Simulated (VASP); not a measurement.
# Cu (Cmcm) in VASP: a series of runs

Cu is run at these levels: PBE; tasks: single point.

Everything below comes from runs of VASP 6.6.1. Logs are shortened: lines on timing, memory, paths and dates and some standing lists are left out, and cuts for length are marked.

## Step 1: The cell of the first run

Symmetry: Cmcm, No. 63, orthorhombic system. The conventional cell has a = 2.594 Å, b = 8.111 Å, c = 2.529 Å, α = 90.00°, β = 90.00°, γ = 90.00°. Cu (site symmetry m2m) has 10 Cu at 2.52 to 2.61 Å within 3.3 Å.

## Step 2: Single point, PBE (13.31 Å³/atom)

INCAR

```
SYSTEM = Cu
ALGO     = Fast           ! electronic algorithm
EDIFF    = 1E-6           ! SCF threshold, eV
ENCUT    = 520            ! plane-wave cutoff, eV
GGA      = PE             ! functional
ISIF     = 2              ! what is computed and relaxed
ISMEAR   = 0              ! smearing method
LASPH    = .TRUE.         ! aspherical terms in the spheres
LCHARG   = .FALSE.        ! write CHGCAR
LREAL    = .FALSE.        ! projectors in reciprocal space
LWAVE    = .FALSE.        ! write WAVECAR
NBANDS   = 18             ! bands
NELM     = 80             ! most SCF steps
PREC     = Accurate       ! precision mode
SIGMA    = 0.15           ! smearing width, eV
```

KPOINTS

```
k-points
0
G
  20 20 20
  0 0 0
```

POSCAR

```
Cu
1.0
    1.2971337097     -4.0553720308      0.0000000000
    1.2971337097      4.0553720308      0.0000000000
    0.0000000000      0.0000000000      2.5294847863
Cu
2
Direct
    0.1340351705      0.8659648295      0.2500000000
    0.8659648295      0.1340351705      0.7500000000
```

Potentials or basis: VASP PAW PBE potentials, release 64 (Cu).

Started as:

```console
> cat potpaw_PBE.64/Cu/POTCAR > POTCAR
> mpirun -np 1 vasp_std > vasp.out
```

OUTCAR:

```text
SYSTEM = Cu
   EDIFF = 1E-6
   ENCUT = 520
   GGA = PE
   ISIF = 2
   ISMEAR = 0
   LASPH = .TRUE.
   LREAL = .FALSE.
   NELM = 80
   PREC = Accurate

 ion  position               nearest neighbor table
   1  0.134  0.866  0.250-   2 2.52   2 2.52   2 2.61   2 2.61   2 2.61   2 2.61
   2  0.866  0.134  0.750-   1 2.52   1 2.52   1 2.61   1 2.61   1 2.61   1 2.61

  LATTYP: Found a base centered orthorhombic cell.
 ALAT       =     2.5942674194
 B/A-ratio  =     3.1264101769
 C/A-ratio  =     0.9750285446

  Lattice vectors:

 A1 = (   1.2971337097,  -4.0553720308,   0.0000000000)
 A2 = (   1.2971337097,   4.0553720308,   0.0000000000)
 A3 = (   0.0000000000,   0.0000000000,   2.5294847863)

Analysis of symmetry for initial positions (statically):
=====================================================================
 Subroutine PRICEL returns:
 Original cell was already a primitive cell.

 Routine SETGRP: Setting up the symmetry group for a
 base centered orthorhombic supercell.

 Subroutine GETGRP returns: Found  8 space group operations
 (whereof  4 operations were pure point group operations)
 out of a pool of  8 trial point group operations.

The static configuration has the point symmetry C_2h.
 The point group associated with its full space group is D_2h.

Analysis of symmetry for dynamics (positions and initial velocities):
=====================================================================
 Subroutine PRICEL returns:
 Original cell was already a primitive cell.

 Routine SETGRP: Setting up the symmetry group for a
 base centered orthorhombic supercell.

 Subroutine GETGRP returns: Found  8 space group operations
 (whereof  4 operations were pure point group operations)
 out of a pool of  8 trial point group operations.

The dynamic configuration has the point symmetry C_2h.
 The point group associated with its full space group is D_2h.

 Subroutine INISYM returns: Found  8 space group operations
 (whereof  4 operations are pure point group operations),
 and found     1 'primitive' translations

----------------------------------------------------------------------------------------

                                     Primitive cell

  volume of cell :      26.6120

  direct lattice vectors                    reciprocal lattice vectors
     1.297133710 -4.055372031  0.000000000     0.385465273 -0.123293251  0.000000000
     1.297133710  4.055372031  0.000000000     0.385465273  0.123293251  0.000000000
     0.000000000  0.000000000  2.529484786     0.000000000  0.000000000  0.395337424

  length of vectors
[... 83 lines left out ...]
   LREAL  =      F    real-space projection
   EDIFFG = 0.1E-04   stopping-criterion for IOM
   NSW    =      0    number of steps for IOM
   IBRION =     -1    ionic relax: 0-MD 1-quasi-New 2-CG
   NFREE  =      0    steps in history (QN), initial steepest desc. (CG)
   ISIF   =      2    stress and relaxation
   ISYM   =      2    0-nonsym 1-usesym 2-fastsym
   POTIM  = 0.5000    time-step for ionic-motion
   TEBEG  =    0.0;   TEEND  =   0.0 temperature during run
   PSTRESS=    0.0 pullay stress
   NELECT =      22.0000    total number of electrons
   NUPDOWN=      -1.0000    fix difference up-down
   EMIN   =  10.00;   EMAX   =-10.00  energy-range for DOS
   EFERMI =   0.00;   METHOD = LEGACY
   ISMEAR =     0;   SIGMA  =   0.15  broadening in eV -4-tet -1-fermi 0-gaus
   EFERMI_NEDOS =   21; number of points for ismear=-14 and -15
   IALGO  =     68    algorithm
   IMIX   =      4    mixing-type and parameters
     AMIX     =   0.40;   BMIX     =  1.00
     AMIX_MAG =   1.60;   BMIX_MAG =  1.00
  volume/ion in A,a.u.               =      13.31        89.79
  Fermi-wavevector in a.u.,A,eV,Ry     =   1.536467  2.903502 32.119691  2.360731
  Thomas-Fermi vector in A             =   2.643112
   LORBIT       =      0    0 simple, 1 ext, 2 COOP (PROOUT), +10 PAW based schemes
   GGA     = PE    functional components
   LHFCALC =     F    Hartree Fock is set to
   AEXX    =    0.0000 exact exchange contribution
   IVDW    =     0    specifies the selected vdW correction
   LEPSILON=     F    determine dielectric tensor
   LRPA    =     F    only Hartree local field effects (RPA)
 non-spin polarized calculation
 RMM-DIIS sequential band-by-band and
 Gauss-broadening in eV      SIGMA  =   0.15
  energy-cutoff  :      520.00
  volume of cell :       26.61
 maximum number of plane-waves:       732
   NGX = 15   NGY = 15   NGZ =  9

 number of electron      21.9999989 magnetization

 Free energy of the ion-electron system (eV)
  ---------------------------------------------------
  ext. energy  EPLUGINS =         0.00000000
  ---------------------------------------------------
  free energy    TOTEN  =        -7.14130114 eV

  energy without entropy =       -7.13438552  energy(sigma->0) =       -7.13784333

 E-fermi :   6.1948     XC(G=0): -12.0076

 val. band max:        6.1930571364   @ k =   0.2500   0.2500   0.1500
 cond. band min:       6.2011654404   @ k =  -0.1500   0.1500   0.5000
 fundamental gap:      0.0081083041
 Fermi energy:         6.1947782584

 k-point     1 :       0.0000    0.0000    0.0000
  band No.  band energies     occupation
      1      -2.3025      2.00000
      2       1.7726      2.00000
      3       2.5186      2.00000
      4       2.9264      2.00000
      5       3.4781      2.00000
      6       3.6749      2.00000
[... 481 lines left out ...]
      5       3.4243      2.00000
      6       3.6619      2.00000
[... 10 lines left out ...]
     17      25.7731      0.00000
     18      26.7952      0.00000

 [... further k-points ...]

------------------------ aborting loop because EDIFF is reached ----------------------------------------

  FORCE on cell =-STRESS in cart. coord.  units (eV):
  Direction    XX          YY          ZZ          XY          YZ          ZX
  --------------------------------------------------------------------------------------
  -------------------------------------------------------------------------------------
  Total       -1.5271163     -0.6106989     -0.4296543      0.0000000     -0.0000000      0.0000000
  in kB      -91.9401450    -36.7671688    -25.8673671      0.0000000     -0.0000000      0.0000000
  external PRESSURE =     -51.5248936 kB  Pullay stress =       0.0000000 kB

 VOLUME and BASIS-vectors are now :
 -----------------------------------------------------------------------------
  energy-cutoff  :      520.00
  volume of cell :       26.61
      direct lattice vectors                 reciprocal lattice vectors
     1.297133710 -4.055372031  0.000000000     0.385465273 -0.123293251  0.000000000
     1.297133710  4.055372031  0.000000000     0.385465273  0.123293251  0.000000000
     0.000000000  0.000000000  2.529484786     0.000000000  0.000000000  0.395337424

 POSITION                                       TOTAL-FORCE (eV/Angst)
 -----------------------------------------------------------------------------------
      1.29713      2.96825      0.63237         0.000000     -0.145777      0.000000
      1.29713     -2.96825      1.89711         0.000000      0.145777     -0.000000
 -----------------------------------------------------------------------------------
    total drift:                               -0.000000     -0.000000      0.000000

  FREE ENERGIE OF THE ION-ELECTRON SYSTEM (eV)
  ---------------------------------------------------
  free  energy   TOTEN  =        -7.1413011381 eV

  energy  without entropy=       -7.1343855184  energy(sigma->0) =       -7.13784333
```

OSZICAR:

```text
N       E                     dE             d eps       ncg     rms          rms(c)
DAV:   1     0.124433337445E+03    0.12443E+03   -0.10482E+04 46502   0.211E+03
DAV:   2    -0.268563365882E+01   -0.12712E+03   -0.12051E+03 44094   0.283E+02
DAV:   3    -0.872073728487E+01   -0.60351E+01   -0.57997E+01 50362   0.852E+01
DAV:   4    -0.878623678220E+01   -0.65499E-01   -0.65452E-01 52280   0.948E+00
DAV:   5    -0.878714258973E+01   -0.90581E-03   -0.90577E-03 54258   0.948E-01    0.105E+01
RMM:   6    -0.795370319871E+01    0.83344E+00   -0.11141E+01 51022   0.588E+01    0.675E+00
RMM:   7    -0.715231454394E+01    0.80139E+00   -0.21830E+00 50520   0.275E+01    0.118E+00
RMM:   8    -0.714181395431E+01    0.10501E-01   -0.41150E-02 53191   0.221E+00    0.195E-01
RMM:   9    -0.714114024030E+01    0.67371E-03   -0.85534E-03 54371   0.151E+00    0.372E-02
RMM:  10    -0.714126925532E+01   -0.12902E-03   -0.17240E-03 53707   0.535E-01    0.546E-02
RMM:  11    -0.714128896301E+01   -0.19708E-04   -0.56509E-04 56906   0.274E-01    0.315E-02
RMM:  12    -0.714129641774E+01   -0.74547E-05   -0.20560E-04 58884   0.207E-01    0.477E-03
RMM:  13    -0.714130322988E+01   -0.68121E-05   -0.64022E-05 56560   0.811E-02    0.160E-02
RMM:  14    -0.714129987584E+01    0.33540E-05   -0.21979E-05 51462   0.767E-02    0.226E-03
RMM:  15    -0.714130096172E+01   -0.10859E-05   -0.79714E-06 37875   0.248E-02    0.127E-03
RMM:  16    -0.714130113807E+01   -0.17635E-06   -0.13894E-06 29552   0.170E-02
   1 F= -.71413011E+01 E0= -.71378433E+01  d E =-.691562E-02
```

stdout:

```text
POSCAR found type information on POSCAR Cu
 POSCAR found :  1 types and       2 ions
 scaLAPACK will be used
 LDA part: xc-table for (Slater+PW92), standard interpolation
 POSCAR, INCAR and KPOINTS ok, starting setup
 FFT: planning ... GRIDC
 FFT: planning ... GRID_SOFT
 FFT: planning ... GRID
 WAVECAR not read
 entering main loop
WARNING in EDDRMM: call to ZHEGV failed, returncode =   8  4     17
WARNING in EDDRMM: call to ZHEGV failed, returncode =   8  4     17
WARNING in EDDRMM: call to ZHEGV failed, returncode =   8  4     16
WARNING in EDDRMM: call to ZHEGV failed, returncode =   6  3     17
WARNING in EDDRMM: call to ZHEGV failed, returncode =   6  3     17
WARNING in EDDRMM: call to ZHEGV failed, returncode =   6  3     18
WARNING in EDDRMM: call to ZHEGV failed, returncode =   6  3     18
WARNING in EDDRMM: call to ZHEGV failed, returncode =   6  3     16
```

Run time: 12 min. Hardware: 1 thread of Intel Xeon Platinum 8259CL at 2.50GHz (Skylake/Cascade Lake), shared host; peak memory 0.55 GiB.

Results:

* Free energy: -7.1413 eV
* Pressure: -5.2 GPa
* Largest force: 0.146 eV/Å
* Band gap on the k mesh: zero (bands 11 and 12 overlap by 5.28 eV)

Forces in eV/Å, atoms in the order of the input:
```
Cu   0.000 -0.146  0.000
Cu   0.000  0.146  0.000
```

Stress tensor (GPa, compression positive):
```
-9.19  0.00  0.00
 0.00 -3.68  0.00
 0.00  0.00 -2.59
```

Levels at points of the mesh, in eV from the Fermi level:
| k point | band 8 | band 9 | band 10 | band 11 | band 12 | band 13 | band 14 | band 15 |
| --- | --- | --- | --- | --- | --- | --- | --- | --- |
| (0.00, 0.00, 0.00) | -1.96 | -1.76 | -1.63 | -1.36 | 0.38 | 4.59 | 14.48 | 15.99 |
| (0.50, 0.00, 0.00) | -2.29 | -1.92 | -1.54 | -0.62 | 0.76 | 2.25 | 6.08 | 12.21 |
| (0.50, 0.50, 0.00) | -2.12 | -2.07 | -1.85 | -1.54 | -1.47 | 13.31 | 13.35 | 14.87 |
| (0.00, 0.00, 0.50) | -2.63 | -1.64 | -1.64 | 0.05 | 0.05 | 8.08 | 8.08 | 9.15 |
| (0.50, 0.00, 0.50) | -1.69 | -1.29 | -1.29 | 3.42 | 3.42 | 6.89 | 6.89 | 8.93 |
| (0.50, 0.50, 0.50) | -1.91 | -1.44 | -1.44 | -0.52 | -0.52 | 3.50 | 3.50 | 17.59 |

Caveat: the stress differs along the axes, from -9 to -3 GPa.

## Step 3: Single point, PBE (14.06 Å³/atom)

This run uses another cell than the first one, of 14.06 Å³/atom.

INCAR

```
SYSTEM = Cu
PREC = Accurate
ENCUT = 520
EDIFF = 1E-6
ISMEAR = 0
SIGMA = 0.15
LREAL = .FALSE.
LASPH = .TRUE.
NELM = 80
ALGO = Fast
ISIF = 2
LWAVE = .FALSE.
LCHARG = .FALSE.
GGA = PE
NBANDS = 18
```

KPOINTS

```
regular mesh
0
G
  20 20 20
  0 0 0
```

POSCAR

```
Cu
1.0
    1.2194074522     -4.2993431354      0.0000000000
    1.2194074522      4.2993431354      0.0000000000
    0.0000000000      0.0000000000      2.6816585431
Cu
2
Direct
    0.1340351705      0.8659648295      0.2500000000
    0.8659648295      0.1340351705      0.7500000000
```

Potentials or basis: VASP PAW PBE potentials, release 64 (Cu).

Started as:

```console
> cat potpaw_PBE.64/Cu/POTCAR > POTCAR
> mpirun -np 1 vasp_std > vasp.out
```

Run time: 13 min. Hardware: 1 thread of Intel Xeon Platinum 8259CL at 2.50GHz (Skylake/Cascade Lake), shared host; peak memory 0.59 GiB.

It converged, with:

| Item | Value |
| --- | --- |
| Free energy | -7.0108 eV |
| Pressure | -9.9 GPa |
| Largest force | 0.029 eV/Å |
| Band gap on the k mesh | zero (bands 11 and 12 overlap by 5.50 eV) |

Forces on the atoms (eV/Å):
```
Cu   0.000 -0.029  0.000
Cu   0.000  0.029  0.000
```

Stress tensor (GPa, compression positive):
```
 -0.60   0.00   0.00
  0.00 -14.27   0.00
  0.00   0.00 -14.76
```

Levels at points of the mesh, in eV from the Fermi level:
```csv
k point,band 8,band 9,band 10,band 11,band 12,band 13,band 14,band 15
"(0.00, 0.00, 0.00)",-1.64,-1.56,-1.46,-1.37,-0.05,3.48,12.25,17.00
"(0.50, 0.00, 0.00)",-2.10,-1.92,-1.54,-0.03,1.58,2.88,6.40,11.64
"(0.50, 0.50, 0.00)",-2.09,-1.97,-1.61,-1.41,-1.36,11.35,12.92,14.60
"(0.00, 0.00, 0.50)",-2.07,-1.47,-1.47,-0.30,-0.30,6.68,6.68,7.65
"(0.50, 0.00, 0.50)",-1.62,-1.11,-1.11,3.79,3.79,6.89,6.89,8.87
"(0.50, 0.50, 0.50)",-1.63,-1.46,-1.46,-0.78,-0.78,2.52,2.52,15.06
```

Caveat: the stress differs along the axes, from -15 to -1 GPa.

## Step 4: Single point, PBE (14.06 Å³/atom)

This run uses another cell than the first one, of 14.06 Å³/atom.

INCAR

```
ALGO = Fast
EDIFF = 1E-7
ENCUT = 520
GGA = PE
ISIF = 2
ISMEAR = 0
LASPH = T
LCHARG = F
LREAL = F
LWAVE = F
NBANDS = 18
NELM = 80
PREC = Accurate
SIGMA = 0.15
```

KPOINTS

```
k-points
0
Gamma
  20 20 20
```

POSCAR

```
Cu
1.0
    1.2863161158     -4.1860332633      0.0000000000
    1.2863161158      4.1860332633      0.0000000000
    0.0000000000      0.0000000000      2.6109830057
Cu
2
Direct
    0.1340351705      0.8659648295      0.2500000000
    0.8659648295      0.1340351705      0.7500000000
```

Potentials or basis: VASP PAW PBE potentials, release 64 (Cu).

Started as:

```console
> cat potpaw_PBE.64/Cu/POTCAR > POTCAR
> mpirun -np 1 vasp_std > vasp.out
```

OUTCAR:

```text
EDIFF = 1E-7
   ENCUT = 520
   GGA = PE
   ISIF = 2
   ISMEAR = 0
   LASPH = T
   LREAL = F
   NELM = 80
   PREC = Accurate

 ion  position               nearest neighbor table
   1  0.134  0.866  0.250-   2 2.60   2 2.60   2 2.67   2 2.67   2 2.67   2 2.67
   2  0.866  0.134  0.750-   1 2.60   1 2.60   1 2.67   1 2.67   1 2.67   1 2.67

  LATTYP: Found a base centered orthorhombic cell.
 ALAT       =     2.5726322316
 B/A-ratio  =     3.2542803529
 C/A-ratio  =     1.0149072120

[... 696 lines left out ...]

------------------------ aborting loop because EDIFF is reached ----------------------------------------

  FORCE on cell =-STRESS in cart. coord.  units (eV):
  Direction    XX          YY          ZZ          XY          YZ          ZX
  --------------------------------------------------------------------------------------
  -------------------------------------------------------------------------------------
  Total       -1.6889550     -1.8871520     -1.8130921      0.0000000      0.0000000      0.0000000
  in kB      -96.2374779   -107.5308403   -103.3108724      0.0000000      0.0000000      0.0000000
  external PRESSURE =    -102.3597302 kB  Pullay stress =       0.0000000 kB

 VOLUME and BASIS-vectors are now :
 -----------------------------------------------------------------------------
  energy-cutoff  :      520.00
  volume of cell :       28.12
      direct lattice vectors                 reciprocal lattice vectors
     1.286316116 -4.186033263  0.000000000     0.388706939 -0.119444822  0.000000000
     1.286316116  4.186033263  0.000000000     0.388706939  0.119444822  0.000000000
     0.000000000  0.000000000  2.610983006     0.000000000  0.000000000  0.382997514

 POSITION                                       TOTAL-FORCE (eV/Angst)
 -----------------------------------------------------------------------------------
      1.28632      3.06388      0.65275         0.000000     -0.106294      0.000000
      1.28632     -3.06388      1.95824         0.000000      0.106294      0.000000
 -----------------------------------------------------------------------------------
    total drift:                                0.000000     -0.000000     -0.000000

  FREE ENERGIE OF THE ION-ELECTRON SYSTEM (eV)
  ---------------------------------------------------
  free  energy   TOTEN  =        -7.0773247210 eV

  energy  without entropy=       -7.0699559670  energy(sigma->0) =       -7.07364034
```

stdout:

```text
POSCAR found type information on POSCAR Cu
 POSCAR found :  1 types and       2 ions
 scaLAPACK will be used
 LDA part: xc-table for (Slater+PW92), standard interpolation
 POSCAR, INCAR and KPOINTS ok, starting setup
 FFT: planning ... GRIDC
 FFT: planning ... GRID_SOFT
 FFT: planning ... GRID
 WAVECAR not read
 entering main loop
WARNING in EDDRMM: call to ZHEGV failed, returncode =   8  4     17
WARNING in EDDRMM: call to ZHEGV failed, returncode =   8  4     17
WARNING in EDDRMM: call to ZHEGV failed, returncode =   6  3     15
WARNING in EDDRMM: call to ZHEGV failed, returncode =   8  4     16
WARNING in EDDRMM: call to ZHEGV failed, returncode =   6  3     17
WARNING in EDDRMM: call to ZHEGV failed, returncode =   8  4     17
WARNING in EDDRMM: call to ZHEGV failed, returncode =   8  4     17
 num prob  num prob  num prob  num prob  num prob WARNING in EDDRMM: call to ZHEGV failed, returncode =   6  3     15
```

Wall time 12 min (1 thread of Intel Xeon Platinum 8259CL at 2.50GHz (Skylake/Cascade Lake), shared host); peak memory 0.58 GiB.

Results:

| Item | Value |
| --- | --- |
| Free energy | -7.0773 eV |
| Pressure | -10.2 GPa |
| Largest force | 0.106 eV/Å |
| Band gap on the k mesh | zero (bands 11 and 12 overlap by 5.27 eV) |

Forces on the atoms (eV/Å):
```
Cu   0.000 -0.106  0.000
Cu   0.000  0.106  0.000
```

Stress tensor (GPa, compression positive):
```
 -9.62   0.00   0.00
  0.00 -10.75   0.00
  0.00   0.00 -10.33
```

Levels at points of the mesh, in eV from the Fermi level:
| k point | band 7 | band 8 | band 9 | band 10 | band 11 | band 12 | band 13 | band 14 | band 15 | band 16 |
| --- | --- | --- | --- | --- | --- | --- | --- | --- | --- | --- |
| (0.00, 0.00, 0.00) | -2.03 | -1.79 | -1.65 | -1.54 | -1.33 | 0.30 | 4.03 | 13.42 | 16.56 | 17.43 |
| (0.50, 0.00, 0.00) | -2.31 | -2.15 | -1.86 | -1.50 | -0.40 | 0.98 | 2.41 | 5.97 | 11.71 | 14.16 |
| (0.50, 0.50, 0.00) | -2.20 | -2.01 | -1.99 | -1.72 | -1.46 | -1.40 | 12.37 | 13.88 | 14.12 | 15.90 |
| (0.00, 0.00, 0.50) | -2.34 | -2.34 | -1.55 | -1.55 | -0.08 | -0.08 | 7.42 | 7.42 | 8.40 | 8.40 |
| (0.50, 0.00, 0.50) | -1.62 | -1.62 | -1.20 | -1.20 | 3.49 | 3.49 | 6.69 | 6.69 | 8.66 | 8.66 |
| (0.50, 0.50, 0.50) | -1.76 | -1.76 | -1.41 | -1.41 | -0.51 | -0.51 | 3.01 | 3.01 | 16.35 | 16.35 |

Caveat: the cell stands under tension.

## Step 5: Summary

```csv
cell,further INCAR settings,gap on the mesh (eV),pressure (GPa),largest force (eV/Å)
"a = 4.258, b = 4.258, c = 2.529 Å, angles 90.0, 90.0, 144.5°, 2 atoms",ALGO = Fast; EDIFF = 1e-06; NBANDS = 18,none,-5.2,0.15
"a = 4.469, b = 4.469, c = 2.682 Å, angles 90.0, 90.0, 148.3°, 2 atoms",ALGO = Fast; EDIFF = 1e-06; NBANDS = 18,none,-9.9,0.03
"a = 4.379, b = 4.379, c = 2.611 Å, angles 90.0, 90.0, 145.8°, 2 atoms",ALGO = Fast; EDIFF = 1e-07; NBANDS = 18,none,-10.2,0.11
```

Alike in all rows: task single point; level PBE; potentials or basis VASP PAW PBE potentials, release 64 (Cu); no spin polarisation; k mesh 20 × 20 × 20; cutoff (eV) 520; smearing gaussian 0.15 eV.

Caveats: the stress differs along the axes, from -9 to -3 GPa (at least some runs); the stress differs along the axes, from -15 to -1 GPa (at least some runs); the cell stands under tension (at least some runs).

Absolute energies hang on the potentials; compare differences alone.
